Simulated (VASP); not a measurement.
Crystal: CoPtO2.

```
Pt Co O
1.0
     1.41227    0.81537    5.93939
    -1.41227    0.81537    5.93939
     0.00000   -1.63075    5.93939
Pt Co O
1 1 2
Direct
  0.00000 0.00000 0.00000
  0.50000 0.50000 0.50000
  0.11224 0.11224 0.11224
  0.88776 0.88776 0.88776
```

Base run:

| Item | Value |
| --- | --- |
| Program | VASP 6.6.1 |
| Functional | PBE |
| Potentials or basis | VASP PAW PBE potentials, release 64 (Pt, Co, O) |
| Cutoff | 520 eV |
| k mesh | 9 × 9 × 9 |
| Occupations | fermi-dirac, width 0.05 eV |
| Spin | collinear spin, ferromagnetic start |
| Starting moments | [0.0, 2.5, 0.0, 0.0] μB |
| Fixed moment | 2.5 μB |

Its results: pressure 20.6 GPa; site moments Pt +0.19; Co +1.96; O +0.14 μB; largest force 1.744 eV/Å.

Q: The run is repeated on the same cell with these changes: fixed moment from 2.5 μB to 2 μB; moments at the start from [0.0, 2.5, 0.0, 0.0] to [0.0, 2.0, 0.0, 0.0]. What comes out?

A: Pressure 17.5 GPa; site moments Pt +0.20; Co +1.57; O +0.09 μB; largest force 1.210 eV/Å.

Caveats: the cell stands under pressure; the total moment is fixed, so each spin has its own Fermi level and the state may be an excited one; a cell with one magnetic atom can't hold antiferromagnetic order, which such compounds often take; forces of over 1 eV/Å act on the atoms, so gaps and moduli don't describe the material at rest.

Time and hardware: of two timed runs behind this (PBE single point; inputs of 4 atoms), the shorter took 16 min of wall time and the longer 19 min, on one MPI rank of virtual AMD Turin. Launch command: `mpirun -np 1 vasp_std > vasp.out`. The hosts were shared with other jobs, which can slow a run.
